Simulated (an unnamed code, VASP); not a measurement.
# One calculation of Lu, two programs

Contents of INCAR:

```
PREC     = Accurate       # precision mode
ENCUT    = 520            # plane-wave cutoff, eV
EDIFF    = 1E-7           # SCF threshold, eV
ISMEAR   = -1             # smearing method
SIGMA    = 0.05           # smearing width, eV
LREAL    = F              # projectors in reciprocal space
LASPH    = T              # aspherical terms in the spheres
NELM     = 80             # most SCF steps
ALGO     = Normal         # electronic algorithm
ISIF     = 2              # what is computed and relaxed
LWAVE    = F              # write WAVECAR
LCHARG   = T              # write CHGCAR
GGA      = PE             # functional
LELF     = T              # ELF
LVHAR    = T            
NBANDS   = 44             # bands
```

KPOINTS

```
Automatic mesh
0
Gamma
  10 10 10
```

File POSCAR:

```
Lu
1.0
    1.6806596185      0.9703292832      8.1923196567
   -1.6806596185      0.9703292832      8.1923196567
    0.0000000000     -1.9406585664      8.1923196567
Lu
3
Direct
    0.0000000000      0.0000000000      0.0000000000
    0.7783086100      0.7783086100      0.7783086100
    0.2216913900      0.2216913900      0.2216913900
```

Input for the unnamed code:

```yaml
crystal:
  lattice:
    - [1.6806596185, 0.9703292832, 8.1923196567]
    - [-1.6806596185, 0.9703292832, 8.1923196567]
    - [0.0, -1.9406585664, 8.1923196567]
  atoms:
    - { symbol: Lu, position: [0.0, 0.0, 0.0] }
    - { symbol: Lu, position: [0.77830861, 0.77830861, 0.77830861] }
    - { symbol: Lu, position: [0.22169139, 0.22169139, 0.22169139] }
kpoints:
  mp_grid: { grid: [10, 10, 10] }
scf:
  occupations: { method: fermi_dirac, width: 0.05 }
  lower_state_search: "off"
hamiltonian:
  xc: pbe
  pseudopotentials: { kind: paw }
output:
  forces: true
  stress: true
  eigenvalues: true
```

Change from the starting cell: volume scaled by 0.9, no spin polarisation, PAW files.

Alike in both runs: task single point; functional PBE; k mesh 10 × 10 × 10; occupations fermi-dirac, width 0.05 eV; no spin polarisation.

```csv
,VASP,unnamed code
version,VASP 6.6.1,unnamed code
potentials or method,"VASP PAW PBE potentials, release 64 (Lu)","PAW with the unnamed code's default frozen-core files, scalar-relativistic"
plane-wave cutoff (eV),520,420
valence electrons in the cell,75,75
```

|  | VASP | unnamed code | unnamed code less VASP |
| --- | --- | --- | --- |
| pressure (GPa) | 4.3 | 4.0 | -0.28 |
| traceless stress, the component that is largest in VASP (GPa) | -1.20 | -1.20 | -0.001 |
| rms of the force components (eV/Å) | 0.024 | 0.024 | -0.0004 |

Atom by atom the forces differ by 0.000 eV/Å (rms over components).

Spin-orbit coupling is off throughout.

Time and hardware:

|  | unnamed code | VASP |
| --- | --- | --- |
| wall time | 12 s | not given |
| run on | 2 threads | 1 core |
| processor | Arm Neoverse V2 | Intel Xeon Platinum 8124M (Skylake/Cascade Lake) |
| launch command | `dft run input.yaml --threads 2 --pin off --max-ram 6144MiB --backend cpu --events-out ev --progress --plain --runs-dir out` | `mpirun -np 1 vasp_std > vasp.out` |

Each time is that of a single run on a shared host, so it is rough. A time includes anything else that the run computed. The unnamed code was a development build. These times show the scale of the cost.
